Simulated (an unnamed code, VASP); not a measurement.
## Two plane-wave programs on Hg2Mo

```xyz
3
Lattice="4.8668 0.0000 0.0000 -2.4334 4.2148 0.0000 0.0000 0.0000 25.6104" Properties=species:S:1:pos:R:3 pbc="T T T"
Hg    0.0000    2.8098    7.2760
Hg    2.4334    1.4049    7.2760
Mo    0.0000    0.0000    7.4954
```

Change from the starting cell: species swapped into a sheet of the MB2-top type.

Alike in both runs: functional PBE; k mesh 6 × 6 × 1; occupations gaussian, width 0.1 eV; no spin polarisation.

The unnamed code relaxed the structure, and its values are those at the end. VASP's run is a single point on that final structure, the one shown.

```csv
,VASP,unnamed code
version,VASP 6.6.1,unnamed code
potentials or method,"VASP PAW PBE potentials, release 64 (Hg, Mo_sv), cutoff 400 eV","scalar-relativistic, plane waves, PAW"
valence electrons in the cell,38,54
```

|  | VASP | unnamed code | unnamed code less VASP |
| --- | --- | --- | --- |
| gap on the k mesh at the Fermi level (eV) | none | none | - |
| rms of the force components (eV/Å) | 0.013 | 0.005 | -0.0078 |

A gap of «none» marks a metal or a gap that the smearing closes. VASP's potentials hold 38 valence electrons a cell and the unnamed code's 54, so a difference there can come from the potentials and not from the codes. The unnamed code's warnings: slab cell height set.

Neither program's run includes spin-orbit coupling.

How long it took:

|  | unnamed code | VASP |
| --- | --- | --- |
| wall time | 106 s | not given |
| run on | 1 thread | 1 core |
| processor | Intel Xeon at 2.7 GHz | Intel Xeon 8259CL |
| launch command | `dft run input.yaml --threads 1 --pin off --max-ram 2560MiB --backend cpu --events-out ev --progress --plain --runs-dir out` | `mpirun -np 1 vasp_std > vasp.out` |

Each run was timed once on a host shared with other jobs, which can slow it. The unnamed code's time covers its whole relaxation, of 5 steps. The unnamed code was a development build. These times show the scale of the cost.
